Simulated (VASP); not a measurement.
Input of a VASP 6.6.1 run:

Contents of INCAR:

```
SYSTEM = Bi2S3
ALGO     = Normal         ! electronic algorithm
EDIFF    = 1E-8           ! SCF threshold, eV
ENCUT    = 520            ! plane-wave cutoff, eV
GGA      = PE             ! functional
ISIF     = 2              ! what is computed and relaxed
ISMEAR   = -1             ! smearing method
KPAR     = 4            
LASPH    = .True.         ! aspherical terms in the spheres
LCHARG   = .False.        ! write CHGCAR
LEFG     = .True.       
LREAL    = Auto         
LWAVE    = .False.        ! write WAVECAR
NBANDS   = 112            ! bands
NELM     = 60             ! most SCF steps
PREC     = Accurate       ! precision mode
SIGMA    = 0.02           ! smearing width, eV
```

Contents of KPOINTS:

```
k-points
0
Gamma
  3 7 3
  0 0 0
```

File POSCAR:

```
Bi2S3
1.0
   10.6590000000      0.0000000000      0.0000000000
    0.0000000000      3.8525000000      0.0000000000
    0.0000000000      0.0000000000     10.5100000000
Bi S
8 12
Direct
    0.9954000000      0.2500000000      0.6746000000
    0.5046000000      0.7500000000      0.1746000000
    0.4954000000      0.2500000000      0.8254000000
    0.0046000000      0.7500000000      0.3254000000
    0.3263000000      0.2500000000      0.4674000000
    0.1737000000      0.7500000000      0.9674000000
    0.8263000000      0.2500000000      0.0326000000
    0.6737000000      0.7500000000      0.5326000000
    0.0534000000      0.2500000000      0.1301000000
    0.4466000000      0.7500000000      0.6301000000
    0.5534000000      0.2500000000      0.3699000000
    0.9466000000      0.7500000000      0.8699000000
    0.3752000000      0.2500000000      0.0613000000
    0.1248000000      0.7500000000      0.5613000000
    0.8752000000      0.2500000000      0.4387000000
    0.6248000000      0.7500000000      0.9387000000
    0.2225000000      0.2500000000      0.7966000000
    0.2775000000      0.7500000000      0.2966000000
    0.7225000000      0.2500000000      0.7034000000
    0.7775000000      0.7500000000      0.2034000000
```

Potentials or basis: VASP PAW PBE potentials, release 64 (Bi_d, S).

Launch:

```console
$ cat potpaw_PBE.64/Bi_d/POTCAR potpaw_PBE.64/S/POTCAR > POTCAR
$ mpirun -np 4 vasp_std > vasp.out
```

**Question.** Predict the band gap on the k mesh.

**Answer.** 0.96 eV.

**Question.** Estimate the pressure.

**Answer.** 11.8 GPa.

Forces on the atoms (eV/Å):
```
Bi  -0.268  0.000  0.162
Bi   0.268  0.000  0.162
Bi  -0.268  0.000 -0.162
Bi   0.268  0.000 -0.162
Bi  -0.105  0.000  0.281
Bi   0.105  0.000  0.281
Bi  -0.105  0.000 -0.281
Bi   0.105  0.000 -0.281
S    0.082  0.000  0.017
S   -0.082  0.000  0.017
S    0.082  0.000 -0.017
S   -0.082  0.000 -0.017
S   -0.262  0.000 -0.188
S    0.262  0.000 -0.188
S   -0.262  0.000  0.188
S    0.262  0.000  0.188
S    0.112  0.000 -0.158
S   -0.112  0.000 -0.158
S    0.112  0.000  0.158
S   -0.112  0.000  0.158
```

Caveat: the cell stands under pressure; without QUAD_EFG the Cq values of the log hold for a quadrupole moment of 1 mb, not for the nuclei; spin-orbit coupling is left out, which moves the levels of the heavy elements. PBE gaps usually lie below the measured ones, often by a third to a half.

Cost: the VASP run behind this (20 atoms in its input) took 7.7 min of wall time on 4 MPI ranks of AMD EPYC 7R13 (Zen 3). The host was shared, so the time is rough.
